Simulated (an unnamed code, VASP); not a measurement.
In2Sb in VASP and in the unnamed code

```
CELL_PARAMETERS angstrom
5.37990 0.00000 0.00000
-2.68995 4.65913 0.00000
0.00000 0.00000 6.72255
ATOMIC_POSITIONS crystal
In 0.66667 0.33333 0.25000
In 0.33333 0.66667 0.75000
In 0.00000 0.00000 0.50000
In 0.00000 0.00000 0.00000
Sb 0.66667 0.33333 0.75000
Sb 0.33333 0.66667 0.25000
```

Alike in both runs: task single point; functional PBEsol; k mesh 6 × 6 × 4; occupations gaussian, width 0.1 eV; no spin polarisation.

```csv
,VASP,unnamed code
version,VASP 6.6.1,unnamed code
potentials or method,"VASP PAW PBE potentials, release 64 (In_d, Sb)","scalar-relativistic, plane waves, PAW"
plane-wave cutoff (eV),520,420
valence electrons in the cell,62,82
```

```tsv
	VASP	unnamed code	unnamed code less VASP
gap on the k mesh at the Fermi level (eV)	none	none	-
pressure (GPa)	-2.4	-2.4	0.00
traceless stress, the component that is largest in VASP (GPa)	-0.29	-0.28	+0.016
```

VASP's potentials were made for PBE, not for PBEsol. A gap of «none» marks a metal or a gap that the smearing closes. The functional is the same, so the differences come from potentials, cutoffs and numerics. VASP's potentials hold 62 valence electrons a cell and the unnamed code's 82, so a difference there can come from the potentials and not from the codes.

Neither program's run includes spin-orbit coupling.

How long it took:

|  | VASP | unnamed code |
| --- | --- | --- |
| wall time | not given | 8.6 s |
| run on | 1 core | 1 thread |
| processor | AMD EPYC 9R45 (Zen 5) | Intel Xeon Platinum 8488C (Sapphire Rapids) |
| launch command | `mpirun -np 1 vasp_std > vasp.out` | `dft run input.yaml --threads 1 --pin off --max-ram 2560MiB --backend cpu --events-out ev --progress --plain --runs-dir out` |

Each run was timed once on a shared host, so it is rough. A run may also have computed things that aren't shown. The unnamed code was a development build.
